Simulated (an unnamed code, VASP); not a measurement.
Si8Ni4B: VASP beside the unnamed code

Contents of INCAR:

```
SYSTEM = Si8Ni4B
ALGO = Normal
EDIFF = 1E-6
ENCUT = 520
GGA_COMPAT = .FALSE.
ISIF = 2
ISMEAR = 1
LASPH = .TRUE.
LCHARG = .TRUE.
LELF = .TRUE.
LREAL = .FALSE.
LVHAR = .TRUE.
LWAVE = .FALSE.
NBANDS = 50
NELM = 120
PREC = Accurate
SIGMA = 0.1
```

Contents of KPOINTS:

```
k-points
0
G
  3 3 3
  0 0 0
```

POSCAR

```
Si8Ni4B
1.0
    5.4428764300      0.0000000000      0.0000000000
    0.0000000000      5.4428764300      0.0000000000
    0.0000000000      0.0000000000      5.4428764300
Si Ni B
8 4 1
Direct
    0.2292360700      0.2610932500      0.2621317700
    0.2589762800      0.7394928600      0.7404443200
    0.7371209300      0.2612894600      0.7701737600
    0.7374862500      0.7692309700      0.2619560700
    0.2408843700      0.2696102900      0.7585058200
    0.2401713800      0.7582640300      0.2698352200
    0.7837585600      0.2146717700      0.2157386300
    0.7292480900      0.7579636700      0.7589392400
    0.0138062700     -0.0148051000     -0.0148316700
   -0.0320807600      0.5096175600      0.5104664100
    0.4888976700      0.0301829500      0.5104763100
    0.4888881200      0.5096150900      0.0317919800
    0.5789797400      0.4191853000      0.4206608700
```

Input for the unnamed code:

```yaml
crystal:
  lattice:
    - [5.44287643, 0.0, 0.0]
    - [0.0, 5.44287643, 0.0]
    - [0.0, 0.0, 5.44287643]
  atoms:
    - { symbol: Si, position: [0.22923607, 0.26109325, 0.26213177] }
    - { symbol: Si, position: [0.25897628, 0.73949286, 0.74044432] }
    - { symbol: Si, position: [0.73712093, 0.26128946, 0.77017376] }
    - { symbol: Si, position: [0.73748625, 0.76923097, 0.26195607] }
    - { symbol: Si, position: [0.24088437, 0.26961029, 0.75850582] }
    - { symbol: Si, position: [0.24017138, 0.75826403, 0.26983522] }
    - { symbol: Si, position: [0.78375856, 0.21467177, 0.21573863] }
    - { symbol: Si, position: [0.72924809, 0.75796367, 0.75893924] }
    - { symbol: Ni, position: [0.01380627, -0.0148051, -0.01483167] }
    - { symbol: Ni, position: [-0.03208076, 0.50961756, 0.51046641] }
    - { symbol: Ni, position: [0.48889767, 0.03018295, 0.51047631] }
    - { symbol: Ni, position: [0.48888812, 0.50961509, 0.03179198] }
    - { symbol: B, position: [0.57897974, 0.4191853, 0.42066087] }
basis:
  ecutwfc: 420
  xc_grid: 2
hamiltonian:
  xc: lda
  pseudopotentials: { kind: paw, paw: { folder: soft_1 } }
kpoints:
  mp_grid: { grid: [3, 3, 3] }
scf:
  occupations: { method: methfessel_paxton, width: 0.1 }
  max_iter: 140
output:
  forces: true
  eigenvalues: true
checkpoint:
  write: "../q0.start.lda.run"
  compress: false
  write_wavefunctions: false
  write_every: 100000
```

Alike in both runs: task single point; functional LDA; k mesh 3 × 3 × 3; occupations methfessel-paxton of order 1, width 0.1 eV; no spin polarisation.

```csv
,VASP,unnamed code
version,VASP 6.6.1,unnamed code
potentials or method,"VASP PAW LDA potentials, release 64 (Si, Ni, B), cutoff 520 eV",plane-wave PAW DFT
valence electrons in the cell,75,107
```

```csv
,VASP,unnamed code,unnamed code less VASP
rms of the force components (eV/Å),0.061,0.068,+0.0067
```

LDA's correlation is that of Perdew and Zunger in VASP and of Perdew and Wang (1992) in the unnamed code. Atom by atom the forces differ by 0.011 eV/Å (rms over components). VASP's potentials hold 75 valence electrons a cell and the unnamed code's 107, so a difference there can come from the potentials and not from the codes.

The k mesh is coarse, so the values compare programs but aren't converged.

Cost of the runs:

- unnamed code: 2.2 s of wall time on 8 threads of an Intel Xeon Platinum 8488C (Sapphire Rapids), started by `dft run input.yaml --threads 8 --pin off --max-ram 19783MiB --backend cpu --events-out ev --progress --plain --runs-dir out`.

Each run was timed once on a shared host, so it is rough. A time includes anything else that the run computed. The unnamed code was a development build.
